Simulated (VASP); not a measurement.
# Al36CN36O in VASP: settings compared, part 2 of 2

VASP 6.6.1.

## (3) Single point, PBE+D4

File INCAR:

```
  ALGO = Normal
  EDIFF = 1E-6
  ENCUT = 520
  GGA = PE
  GGA_COMPAT = F
  ISIF = 2
  ISMEAR = 0
  IVDW = 13
  LASPH = T
  LCHARG = F
  LREAL = Auto
  LWAVE = F
  NBANDS = 192
  NELM = 120
  NELMDL = -8
  PREC = Accurate
  SIGMA = 0.03
```

File KPOINTS:

```
k-points
0
Gamma
  1 1 1
```

File POSCAR:

```
Al36CN36O
1.0
    9.3360000000      0.0000000000      0.0000000000
    0.0000000000      9.9640000000      0.0000000000
    0.0000000000      0.0000000000     21.7884991320
Al N C O
36 36 1 1
Direct
    0.1666666700      0.0000000000      0.1147394300
    0.0000000000      0.2500000000      0.1559702200
    0.0000440500      0.0051443200      0.2392503800
    0.1678455900      0.2563773700      0.2788050300
    0.1639111400      0.0034780100      0.3638672500
    0.0002804400      0.2682156900      0.3909331100
    0.1666666700      0.5000000000      0.1147394300
    0.0000000000      0.7500000000      0.1559702200
    0.0001361200      0.5045394400      0.2394659300
    0.1669223500      0.7545389200      0.2782140300
    0.1691498300      0.4998444400      0.3661295600
    0.0001921800      0.7665057900      0.3915424700
    0.5000000000      0.0000000000      0.1147394300
    0.3333333300      0.2500000000      0.1559702200
    0.3333347500      0.0052720400      0.2390180300
    0.4988219400      0.2563741200      0.2788051600
    0.5027598400      0.0034759500      0.3638694000
    0.3333331400      0.2588429700      0.3989463300
    0.5000000000      0.5000000000      0.1147394300
    0.3333333300      0.7500000000      0.1559702200
    0.3333341600      0.5046206300      0.2393531200
    0.4997446500      0.7545420800      0.2782141000
    0.4975131900      0.4998452800      0.3661277500
    0.3333326000      0.7693114000      0.3923710500
    0.8333333300      0.0000000000      0.1147394300
    0.6666666700      0.2500000000      0.1559702200
    0.6666213000      0.0051452800      0.2392502800
    0.8333307000      0.2552671500      0.2780226200
    0.8333303300      0.0017901300      0.3657879000
    0.6663843900      0.2682280900      0.3909337300
    0.8333333300      0.5000000000      0.1147394300
    0.6666666700      0.7500000000      0.1559702200
    0.6665302500      0.5045383700      0.2394663100
    0.8333336000      0.7558466100      0.2781340200
    0.8333365400      0.5018021100      0.3653544000
    0.6664769500      0.7664915500      0.3915427300
    0.1666666700      0.1885000000      0.1147394300
    0.0000000000      0.4385000000      0.1559702200
    0.0006617000      0.1949895100      0.2402307800
    0.1668813100      0.4463260300      0.2789929800
    0.1660962400      0.1928843400      0.3623069200
    0.0001855000      0.4446627500      0.4008716300
    0.1666666700      0.6885000000      0.1147394300
    0.0000000000      0.9385000000      0.1559702200
   -0.0000114600      0.6947157700      0.2403007500
    0.1671483200      0.9446842100      0.2787610300
    0.1684171300      0.6930679700      0.3635779700
    0.0004593400      0.9430401600      0.4011211600
    0.5000000000      0.1885000000      0.1147394300
    0.3333333300      0.4385000000      0.1559702200
    0.3333343600      0.1947422800      0.2399871200
    0.4997863400      0.4463222800      0.2789929700
    0.5005744600      0.1928838400      0.3623103500
    0.3333338400      0.4391283400      0.4018629700
    0.5000000000      0.6885000000      0.1147394300
    0.3333333300      0.9385000000      0.1559702200
    0.3333338600      0.6945816600      0.2400956000
    0.4995192600      0.9446875200      0.2787613700
    0.4982462100      0.6930664500      0.3635766600
    0.3333333000      0.9487542500      0.4018202400
    0.8333333300      0.1885000000      0.1147394300
    0.6666666700      0.4385000000      0.1559702200
    0.6660025100      0.1949896200      0.2402304700
    0.8333327900      0.4453086200      0.2787997000
    0.8333274600      0.1925216000      0.3629678000
    0.6664791300      0.4446756600      0.4008716800
    0.8333333300      0.6885000000      0.1147394300
    0.6666666700      0.9385000000      0.1559702200
    0.6666780400      0.6947156000      0.2403013700
    0.8333329800      0.9458225400      0.2789681200
    0.8333372500      0.6926293700      0.3628071700
    0.6662092000      0.9430270600      0.4011202500
    0.3333447700      0.1183537300      0.4735096100
    0.3333418400      0.0767286200      0.5225705400
```

Potentials or basis: VASP PAW PBE potentials, release 64 (Al, N, C, O).

The run is started by

```sh
$ cat potpaw_PBE.64/Al/POTCAR potpaw_PBE.64/N/POTCAR potpaw_PBE.64/C/POTCAR potpaw_PBE.64/O/POTCAR > POTCAR
$ mpirun -np 1 vasp_gam > vasp.out
```

OUTCAR:

```text
EDIFF = 1E-6
   ENCUT = 520
   GGA = PE
   ISIF = 2
   ISMEAR = 0
   IVDW = 13
   LASPH = T
   LREAL = Auto
   NELM = 120
   NELMDL = -8
   PREC = Accurate

 ion  position               nearest neighbor table
   1  0.167  0.000  0.115-  37 1.88  56 1.90  44 1.90  20 3.07  14 3.07   8 3.07   2 3.07  13 3.11
                            25 3.11  15 3.12   3 3.13
   2  0.000  0.250  0.156-  38 1.88  37 1.90  61 1.90  39 1.92   3 3.04   1 3.07   7 3.07  25 3.07
                            31 3.07  28 3.08   4 3.10  14 3.11  26 3.11   9 3.12
   3  0.000  0.005  0.239-  70 1.88  46 1.88  39 1.89  44 1.93   2 3.04  34 3.05  28 3.06  10 3.06
                             4 3.08  15 3.11  27 3.11   5 3.12   8 3.12   1 3.13  25 3.13  29 3.17
   4  0.168  0.256  0.279-  51 1.87  39 1.88  40 1.89  41 1.93   6 2.90  18 3.04  21 3.04   9 3.05
                            15 3.07   3 3.08  11 3.08  16 3.09  14 3.09   2 3.10  28 3.12   5 3.13
   5  0.164  0.003  0.364-  48 1.83  60 1.87  41 1.89  46 1.94  12 2.88  24 2.89  29 3.09  18 3.09
                            10 3.10   6 3.10   3 3.12   4 3.13  15 3.15  17 3.16
   6  0.000  0.268  0.391-  42 1.77  41 1.83  65 1.84  11 2.85  35 2.86   4 2.90  28 2.92   5 3.10
                            18 3.12  30 3.12  29 3.13
   7  0.167  0.500  0.115-  43 1.88  50 1.90  38 1.90  20 3.07  14 3.07   8 3.07   2 3.07  19 3.11
                            31 3.11  21 3.13   9 3.13
   8  0.000  0.750  0.156-  44 1.88  43 1.90  67 1.90  45 1.92   9 3.05   7 3.07   1 3.07  25 3.07
                            31 3.07  34 3.08  10 3.09  32 3.11  20 3.11   3 3.12
   9  0.000  0.505  0.239-  40 1.87  64 1.87  45 1.90  38 1.93   8 3.05  28 3.05   4 3.05  10 3.06
                            34 3.07  21 3.11  33 3.11   2 3.12   7 3.13  31 3.13  35 3.15  11 3.18
  10  0.167  0.755  0.278-  57 1.86  45 1.86  46 1.89  47 1.96  12 2.92  24 2.94  21 3.05   9 3.06
                             3 3.06  15 3.06  20 3.08   8 3.09   5 3.10  22 3.11  34 3.11  11 3.18
  11  0.169  0.500  0.366-  54 1.82  42 1.83  47 1.93  40 1.97   6 2.85  18 2.94  23 3.07   4 3.08
                            35 3.14  12 3.14  24 3.14  21 3.16   9 3.18  10 3.18
  12  0.000  0.767  0.392-  48 1.77  71 1.83  47 1.84  29 2.87   5 2.88  10 2.92  34 2.92  24 3.11
                            36 3.12  35 3.12  11 3.14
  13  0.500  0.000  0.115-  49 1.88  56 1.90  68 1.90  32 3.07  14 3.07  20 3.07  26 3.07  25 3.11
                             1 3.11  15 3.12  27 3.13
  14  0.333  0.250  0.156-  50 1.88  37 1.90  49 1.90  51 1.91  15 3.04   7 3.07   1 3.07  13 3.07
                            19 3.07   4 3.09  16 3.09   2 3.11  26 3.11  21 3.12
  15  0.333  0.005  0.239-  58 1.88  46 1.88  51 1.89  56 1.93  14 3.04  22 3.06  10 3.06  16 3.07
                             4 3.07  27 3.11   3 3.11  20 3.12  13 3.12   1 3.12   5 3.15  17 3.15
  16  0.499  0.256  0.279-  51 1.87  63 1.88  52 1.89  53 1.93  30 2.90  18 3.04  21 3.04  33 3.05
                            15 3.07  27 3.08  23 3.08   4 3.09  14 3.09  26 3.10  28 3.12  17 3.13
  17  0.503  0.003  0.364-  72 1.83  60 1.87  53 1.89  58 1.94  36 2.88  24 2.89  29 3.09  18 3.09
                            22 3.10  30 3.10  27 3.12  16 3.13  15 3.15   5 3.16
  18  0.333  0.259  0.399-  54 1.80  41 1.87  53 1.87  73 2.14  11 2.94  23 2.94   4 3.04  16 3.04
                             5 3.09  17 3.09  30 3.12   6 3.12
  19  0.500  0.500  0.115-  55 1.88  50 1.90  62 1.90  32 3.07  14 3.07  20 3.07  26 3.07   7 3.11
                            31 3.11  21 3.13  33 3.13
  20  0.333  0.750  0.156-  56 1.88  43 1.90  55 1.90  57 1.91  21 3.05   7 3.07   1 3.07  19 3.07
                            13 3.07  10 3.08  22 3.08   8 3.11  32 3.11  15 3.12
  21  0.333  0.505  0.239-  40 1.87  52 1.87  57 1.89  50 1.93   4 3.04  16 3.04  20 3.05  10 3.05
                            22 3.05  33 3.11   9 3.11  14 3.12  19 3.13   7 3.13  23 3.16  11 3.16
  22  0.500  0.755  0.278-  57 1.86  69 1.86  58 1.89  59 1.96  36 2.92  24 2.94  21 3.05  33 3.06
                            27 3.06  15 3.06  20 3.08  32 3.09  17 3.10  10 3.11  34 3.11  23 3.18
  23  0.498  0.500  0.366-  54 1.82  66 1.83  59 1.93  52 1.97  30 2.85  18 2.94  11 3.07  16 3.08
                            35 3.14  36 3.14  24 3.14  21 3.16  33 3.18  22 3.18
  24  0.333  0.769  0.392-  60 1.80  47 1.83  59 1.83   5 2.89  17 2.89  10 2.94  22 2.94  12 3.11
                            36 3.11  23 3.14  11 3.14
  25  0.833  0.000  0.115-  61 1.88  68 1.90  44 1.90  32 3.07  26 3.07   8 3.07   2 3.07  13 3.11
                             1 3.11   3 3.13  27 3.13
[... 317 lines left out ...]
   NELM   =    120;   NELMIN=  2; NELMDL= -8     # of ELM steps
   EDIFF  = 0.1E-05   stopping-criterion for ELM
   LREAL  =      T    real-space projection
   EDIFFG = 0.1E-04   stopping-criterion for IOM
   NSW    =      0    number of steps for IOM
   IBRION =     -1    ionic relax: 0-MD 1-quasi-New 2-CG
   NFREE  =      0    steps in history (QN), initial steepest desc. (CG)
   ISIF   =      2    stress and relaxation
   ISYM   =      2    0-nonsym 1-usesym 2-fastsym
   POTIM  = 0.5000    time-step for ionic-motion
   TEBEG  =    0.0;   TEEND  =   0.0 temperature during run
   PSTRESS=    0.0 pullay stress
   NELECT =     298.0000    total number of electrons
   NUPDOWN=      -1.0000    fix difference up-down
   EMIN   =  10.00;   EMAX   =-10.00  energy-range for DOS
   EFERMI =   0.00;   METHOD = LEGACY
   ISMEAR =     0;   SIGMA  =   0.03  broadening in eV -4-tet -1-fermi 0-gaus
   EFERMI_NEDOS =   21; number of points for ismear=-14 and -15
   IALGO  =     38    algorithm
   IMIX   =      4    mixing-type and parameters
     AMIX     =   0.40;   BMIX     =  1.00
     AMIX_MAG =   1.60;   BMIX_MAG =  1.00
  volume/ion in A,a.u.               =      27.39       184.84
  Fermi-wavevector in a.u.,A,eV,Ry     =   0.864051  1.632821 10.157905  0.746585
  Thomas-Fermi vector in A             =   1.982092
   LORBIT       =      0    0 simple, 1 ext, 2 COOP (PROOUT), +10 PAW based schemes
   GGA     = PE    functional components
   LHFCALC =     F    Hartree Fock is set to
   AEXX    =    0.0000 exact exchange contribution
   IVDW    =    13    specifies the selected vdW correction
   LEPSILON=     F    determine dielectric tensor
   LRPA    =     F    only Hartree local field effects (RPA)
 non-spin polarized calculation
 Gauss-broadening in eV      SIGMA  =   0.03
  energy-cutoff  :      520.00
  volume of cell :     2026.85
 maximum number of plane-waves:     27324
 NGX is ok and might be reduce to    70
   NGX = 35   NGY = 37   NGZ = 81

 number of electron     298.0000014 magnetization

 Free energy of the ion-electron system (eV)
  ---------------------------------------------------
  ext. energy  EPLUGINS =         0.00000000
  ---------------------------------------------------
  free energy    TOTEN  =      -522.48169797 eV

  energy without entropy =     -522.48169797  energy(sigma->0) =     -522.48169797

 E-fermi :  -0.4188     XC(G=0):  -4.8992

 val. band max:       -0.6219807916   @ k =   0.0000   0.0000   0.0000
 cond. band min:       0.9127459990   @ k =   0.0000   0.0000   0.0000
 fundamental gap:      1.5347267906
 Fermi energy:        -0.4187556548

 k-point     1 :       0.0000    0.0000    0.0000
  band No.  band energies     occupation
      1     -24.5453      2.00000
      2     -16.2266      2.00000
      3     -15.5934      2.00000
      4     -15.5142      2.00000
      5     -15.3675      2.00000
      6     -15.3392      2.00000
[... 153 lines left out ...]
    160       2.9634      0.00000
    161       3.0392      0.00000
 [bands above 161 left out]

------------------------ aborting loop because EDIFF is reached ----------------------------------------

  DFT-D4 for vdW energy calculation

  Edisp (eV):  -17.54600

  FORCE on cell =-STRESS in cart. coord.  units (eV):
  Direction    XX          YY          ZZ          XY          YZ          ZX
  --------------------------------------------------------------------------------------
  -------------------------------------------------------------------------------------
  Total      16.85903   -20.45283   -17.50951     0.00081    -5.76468    -0.00424
  in kB      13.32666   -16.16747   -13.84085     0.00064    -4.55684    -0.00335
  external pressure =       -5.56 kB  Pullay stress =        0.00 kB

 VOLUME and BASIS-vectors are now :
 -----------------------------------------------------------------------------
  energy-cutoff  :      520.00
  volume of cell :     2026.85
      direct lattice vectors                 reciprocal lattice vectors
     9.336000000  0.000000000  0.000000000     0.107112254  0.000000000  0.000000000
     0.000000000  9.964000000  0.000000000     0.000000000  0.100361301  0.000000000
     0.000000000  0.000000000 21.788499132     0.000000000  0.000000000  0.045895773

 POSITION                                       TOTAL-FORCE (eV/Angst)
 -----------------------------------------------------------------------------------
      1.55600      0.00000      2.50000         0.002909      1.544440      2.087824
      0.00000      2.49100      3.39836         0.026071     -1.200889     -1.528377
      0.00041      0.05126      5.21291        -0.000022      0.002296      0.008405
      1.56701      2.55454      6.07474         0.000126     -0.000835     -0.007485
      1.53027      0.03465      7.92812         0.001769      0.017149     -0.002982
      0.00262      2.67250      8.51785        -0.000506     -0.016238     -0.024886
[... 66 lines left out ...]
      3.11211      1.17928     10.31706         0.006888      0.330681     -0.836166
      3.11208      0.76452     11.38603         0.000691     -0.316929      0.809288
 -----------------------------------------------------------------------------------
    total drift:                                0.024659      0.030446     -0.020591

  FREE ENERGIE OF THE ION-ELECTRON SYSTEM (eV)
  ---------------------------------------------------
  free  energy   TOTEN  =      -540.0277002320 eV

  energy  without entropy=     -540.0277002320  energy(sigma->0) =     -540.02770023
```

Wall time 36 min (1 thread of Intel Xeon 8259CL, shared host); peak memory 1.7 GiB.

Results:

```
Free energy                : -540.0277 eV
Largest force              : 2.608 eV/Å
Band gap on the k mesh     : 1.53 eV
Dispersion energy per atom : -0.237 eV
```

Forces on the atoms (eV/Å):
```
Al   0.003  1.544  2.088
Al   0.026 -1.201 -1.528
Al   0.000  0.002  0.008
Al   0.000 -0.001 -0.007
Al   0.002  0.017 -0.003
Al  -0.001 -0.016 -0.025
Al   0.004  1.513  2.122
Al   0.006 -1.221 -1.553
Al   0.000  0.003  0.006
Al   0.003  0.002 -0.011
Al   0.005  0.017 -0.004
Al   0.001 -0.018 -0.025
Al   0.001  1.545  2.082
Al  -0.004 -1.204 -1.554
Al  -0.002  0.004  0.012
Al   0.003 -0.001 -0.007
Al  -0.001  0.019 -0.005
Al  -0.002 -0.020 -0.017
Al  -0.001  1.513  2.116
Al  -0.004 -1.218 -1.580
Al  -0.004  0.007  0.009
Al  -0.001  0.002 -0.009
Al   0.006  0.018 -0.004
Al  -0.002 -0.006 -0.021
Al  -0.005  1.537  2.099
Al  -0.023 -1.202 -1.531
Al   0.003  0.004  0.010
Al  -0.001  0.001 -0.010
Al  -0.002  0.023 -0.006
Al   0.003 -0.017 -0.028
Al  -0.005  1.512  2.125
Al  -0.003 -1.222 -1.555
Al   0.002  0.006  0.008
Al  -0.002  0.002 -0.009
Al  -0.001  0.021 -0.009
Al   0.001 -0.013 -0.026
N   -0.005 -0.546  0.609
N    0.002  0.223 -1.085
N    0.000 -0.003 -0.001
N   -0.001 -0.006 -0.005
N    0.001 -0.009 -0.011
N    0.001  0.007 -0.048
N   -0.004 -0.508  0.636
N    0.003  0.204 -1.057
N   -0.001 -0.005  0.000
N    0.000 -0.003 -0.001
N   -0.002 -0.007 -0.015
N    0.002  0.007 -0.049
N    0.004 -0.546  0.609
N   -0.001  0.218 -1.107
N    0.000 -0.003  0.000
N    0.000 -0.006 -0.005
N   -0.002 -0.009 -0.011
N   -0.001  0.000 -0.048
N    0.003 -0.508  0.636
N   -0.001  0.195 -1.095
N    0.000 -0.005 -0.001
N   -0.001 -0.004 -0.001
N    0.001 -0.007 -0.015
N   -0.001 -0.009 -0.054
N    0.000 -0.542  0.626
N   -0.002  0.223 -1.085
N    0.000 -0.004 -0.001
N   -0.001 -0.004 -0.004
N    0.000 -0.007 -0.014
N    0.000  0.006 -0.049
N    0.000 -0.502  0.642
N   -0.004  0.204 -1.057
N    0.000 -0.005  0.000
N   -0.001 -0.005 -0.005
N    0.000 -0.006 -0.015
N   -0.003  0.007 -0.049
C    0.007  0.331 -0.836
O    0.001 -0.317  0.809
```

Caveat: the k points lie up to 0.67 Å⁻¹ apart.
